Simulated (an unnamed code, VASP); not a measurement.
## Two plane-wave programs on CaScSi3

```
CELL_PARAMETERS angstrom
0.00098 5.39867 -0.01448
-0.03418 0.01268 3.89027
10.38710 0.00490 -0.04034
ATOMIC_POSITIONS crystal
Ca 0.87190 0.00046 0.00179
Ca 0.12824 0.00013 0.50186
Sc 0.61847 0.50292 0.28867
Sc 0.38144 0.50583 0.78876
Si 0.37146 0.50543 0.04145
Si 0.62850 0.50759 0.54135
Si 0.09494 0.48764 0.23352
Si 0.90518 0.49022 0.73330
Si 0.35271 0.99875 0.18472
Si 0.64717 0.00104 0.68458
```

Change from the starting cell: cell x2, atoms moved at random (sigma 0.1 Å) and cell strained at random (1.5 %), then relaxed without symmetry.

Alike in both runs: functional PBE; k mesh 4 × 4 × 2; occupations gaussian, width 0.2 eV; no spin polarisation.

The unnamed code relaxed the structure, and its values are those at the end. VASP's run is a single point on that final structure, the one shown.

```csv
,VASP,unnamed code
version,VASP 6.6.1,unnamed code
potentials or method,"VASP PAW PBE potentials, release 64 (Ca_sv, Sc_sv, Si)","scalar-relativistic, plane waves, PAW"
plane-wave cutoff (eV),520,420
valence electrons in the cell,66,66
```

The unnamed code gave:

| Item | Value |
| --- | --- |
| gap on the k mesh at the Fermi level (eV) | none |
| pressure (GPa) | 0.1 |
| rms of the force components (eV/Å) | 0.006 |

Task: Which values does VASP return?

Result: gap on the k mesh at the Fermi level (eV): none; pressure (GPa): 0.1; rms of the force components (eV/Å): 0.005.

A gap of «none» marks a metal or a gap that the smearing closes.

The k mesh is coarse, so the values compare programs but aren't converged.

Cost of the runs:

|  | unnamed code | VASP |
| --- | --- | --- |
| wall time | 5.3 min | not given |
| run on | 1 thread | 1 core |
| processor | Arm Neoverse V1 | Intel Xeon 6975P-C (Granite Rapids) |
| launch command | `dft run input.yaml --threads 1 --pin off --max-ram 2048MiB --backend cpu --events-out ev --progress --plain --runs-dir out` | `mpirun -np 1 vasp_std > vasp.out` |

Each run was timed once on a host shared with other jobs, which can slow it. The unnamed code's time covers its whole relaxation, of 15 steps. The unnamed code was a development build.
